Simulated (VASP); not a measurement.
Set up this calculation in VASP 6.6.1, as the native input.

| Item | Value |
| --- | --- |
| Task | relaxation of cell and atoms |
| Functional | PBE |
| Potentials or basis | VASP PAW PBE potentials, release 64 (Tm_3, I), 4f in core |
| Cutoff | 500 eV |
| k mesh | 6 × 6 × 6 |
| Occupations | gaussian, width 0.1 eV |
| Spin | no spin polarisation |
| Dipole correction | no |
| Further INCAR settings | ALGO = Normal; EDIFF = 1e-07; IBRION = 2; EDIFFG = -0.01; NSW = 100; ISIF = 3 |

The structure of TmI4 lies in POSCAR:

```
TmI4
1.0
    3.7334048168     -7.9469728915      0.0000000000
    3.7334048168      7.9469728915      0.0000000000
    0.0000000000      0.0000000000      6.9082410036
Tm I
2 8
Direct
    0.5000000000      0.5000000000      0.0000000000
    0.0000000000      0.0000000000      0.5000000000
    0.9049803443      0.6808135371      0.1562838987
    0.0950196557      0.3191864629      0.1562838987
    0.1808135371      0.4049803443      0.6562838987
    0.8191864629      0.5950196557      0.6562838987
    0.4049803443      0.1808135371      0.3437161013
    0.5950196557      0.8191864629      0.3437161013
    0.3191864629      0.0950196557      0.8437161013
    0.6808135371      0.9049803443      0.8437161013
```

The cell was generated, and may not be a known phase.

These files were run (other wordings do the same):

INCAR

```
SYSTEM = TmI4
PREC     = Accurate       ! precision mode
ENCUT    = 500            ! plane-wave cutoff, eV
EDIFF    = 1E-7           ! SCF threshold, eV
ISMEAR   = 0              ! smearing method
SIGMA    = 0.1            ! smearing width, eV
LREAL    = .FALSE.        ! projectors in reciprocal space
LASPH    = .TRUE.         ! aspherical terms in the spheres
NELM     = 200            ! most SCF steps
ALGO     = Normal         ! electronic algorithm
ISIF     = 3              ! what is computed and relaxed
LWAVE    = .FALSE.        ! write WAVECAR
LCHARG   = .FALSE.        ! write CHGCAR
GGA      = PE             ! functional
IBRION   = 2              ! ionic algorithm
NSW      = 100            ! ionic steps
EDIFFG   = -0.01          ! ionic threshold
GGA_COMPAT= .FALSE.      
NELMIN   = 4            
LMAXMIX  = 6              ! l up to which the mixer works
KPAR     = 4
```

KPOINTS

```
regular mesh
0
G
  6 6 6
  0 0 0
```

Potentials or basis: VASP PAW PBE potentials, release 64 (Tm_3, I), 4f in core.

Launch:

```console
$ cat potpaw_PBE.64/Tm_3/POTCAR potpaw_PBE.64/I/POTCAR > POTCAR
$ mpirun -np 4 vasp_std > vasp.out
```

It gave:

- Relaxed volume: 44.54 Å³/atom
- Relaxed cell: a = 9.307 Å, b = 9.307 Å, c = 7.019 Å, α = 90.00°, β = 90.00°, γ = 132.90°
- Space group after relaxing (to 0.1 Å): Ccce (No. 68)
- Energy gained by relaxing: 4.6 meV/atom
- Ionic steps: 23
- Pressure after relaxing: 0.0 GPa
- Largest force after relaxing: 0.005 eV/Å
- Band gap on the k mesh: zero (bands 37 and 38 overlap by 1.19 eV)

Caveat: spin-orbit coupling is left out, which moves the levels of the heavy elements; the 4f electrons are frozen in the core, so they carry no moment and show no levels; the run has no spin polarisation.

Run time: 76 min on 4 MPI ranks on Intel(R) Xeon(R) Platinum 8259CL CPU @ 2.50GHz (Skylake/Cascade Lake), on a shared host, peak memory 1 GiB a rank.
